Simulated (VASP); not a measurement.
MgS: single point with LDA

Crystal: MgS.

```
CELL_PARAMETERS angstrom
3.96789 0.00000 0.00000
0.00000 5.61144 0.00000
0.00000 0.00000 3.94373
ATOMIC_POSITIONS crystal
Mg 0.00000 0.99940 0.00000
Mg 0.50000 0.49940 0.50000
S 0.00000 0.25060 0.50000
S 0.50000 0.75060 0.00000
```

```json
{"Program": "VASP 6.6.1", "Task": "single point", "Functional": "LDA", "Potentials or basis": "VASP PAW LDA potentials, release 64 (Mg, S)", "Cutoff": "600 eV", "k mesh": "6 × 4 × 6", "Occupations": "gaussian, width 0.02 eV", "Spin": "no spin polarisation", "Dipole correction": "no", "Further INCAR settings": "ALGO = Normal; EDIFF = 1e-06; NBANDS = 16"}
```

- Pressure: -0.5 GPa
- Band gap on the k mesh: 3.34 eV

Stress tensor (GPa, compression positive):
```
-0.68  0.00  0.00
 0.00 -0.58  0.00
 0.00  0.00 -0.33
```

Levels at points of the mesh, in eV from the valence-band top:
| k point | band 5 | band 6 | band 7 | band 8 | band 9 | band 10 | band 11 | band 12 |
| --- | --- | --- | --- | --- | --- | --- | --- | --- |
| (0.00, 0.00, 0.00) | -1.08 | -0.04 | -0.03 | 0.00 | 3.34 | 3.61 | 5.47 | 7.79 |
| (0.50, 0.00, 0.00) | -1.53 | -1.53 | -0.36 | -0.36 | 6.25 | 6.25 | 6.75 | 6.75 |
| (0.00, 0.50, 0.00) | -0.65 | -0.65 | -0.60 | -0.60 | 5.01 | 5.01 | 6.38 | 6.38 |
| (0.50, 0.50, 0.00) | -0.37 | -0.37 | -0.34 | -0.34 | 4.98 | 4.98 | 7.47 | 7.47 |
| (0.00, 0.00, 0.50) | -1.52 | -1.52 | -0.40 | -0.40 | 6.21 | 6.21 | 6.74 | 6.74 |
| (0.50, 0.00, 0.50) | -1.13 | -1.13 | -1.12 | -1.12 | 3.60 | 3.60 | 5.44 | 5.44 |
| (0.00, 0.50, 0.50) | -0.38 | -0.38 | -0.38 | -0.38 | 4.95 | 4.95 | 7.47 | 7.47 |
| (0.50, 0.50, 0.50) | -1.99 | -1.99 | -1.45 | -1.45 | 5.33 | 5.33 | 7.92 | 7.92 |

Wall time 46 s on 1 thread of Intel Xeon 8481C, on a shared host, peak memory 0.22 GiB.

A k mesh can miss the band edges.
